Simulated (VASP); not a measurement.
I:

```
I
1.0
     4.46913   -2.30156    0.00000
     4.46913    2.30156    0.00000
     0.00000    0.00000    9.87599
I
4
Direct
  0.84274 0.15726 0.12201
  0.65726 0.34274 0.62201
  0.15726 0.84274 0.87799
  0.34274 0.65726 0.37799
```

Base run:

```yaml
Program: VASP 6.6.1
Functional: PBE
Potentials_or_basis: VASP PAW PBE potentials, release 64 (I)
Cutoff: 520 eV
k_mesh: 8 × 8 × 4
Occupations: methfessel-paxton, width 0.03 eV
Spin: no spin polarisation
```

Its results: band gap on the k mesh 1.00 eV (least direct gap 1.05 eV); pressure 0.0 GPa; largest force 0.015 eV/Å.

Task: The run is repeated on the same cell with these changes: occupations from methfessel-paxton, width 0.03 eV to fermi-dirac, width 1 eV. What comes out?

Result: Band gap on the k mesh 1.12 eV (least direct gap 1.25 eV); pressure 4.2 GPa; largest force 1.440 eV/Å.

Caveats: spin-orbit coupling is left out, which moves the levels of the heavy elements; the stress differs along the axes, from 0 to 8 GPa (at least some runs); so wide a smearing shifts energies and pressures (at least some runs); forces of over 1 eV/Å act on the atoms, so gaps and moduli don't describe the material at rest (at least some runs).

A k mesh can miss the band edges.

Time and hardware: of two timed runs behind this (PBE single point; inputs of 4 atoms), the shorter took 1.8 min of wall time and the longer 2.5 min, on one MPI rank of Intel Xeon 6975P-C (Granite Rapids). Launch command: `mpirun -np 1 vasp_std > vasp.out`. The hosts were shared with other jobs.
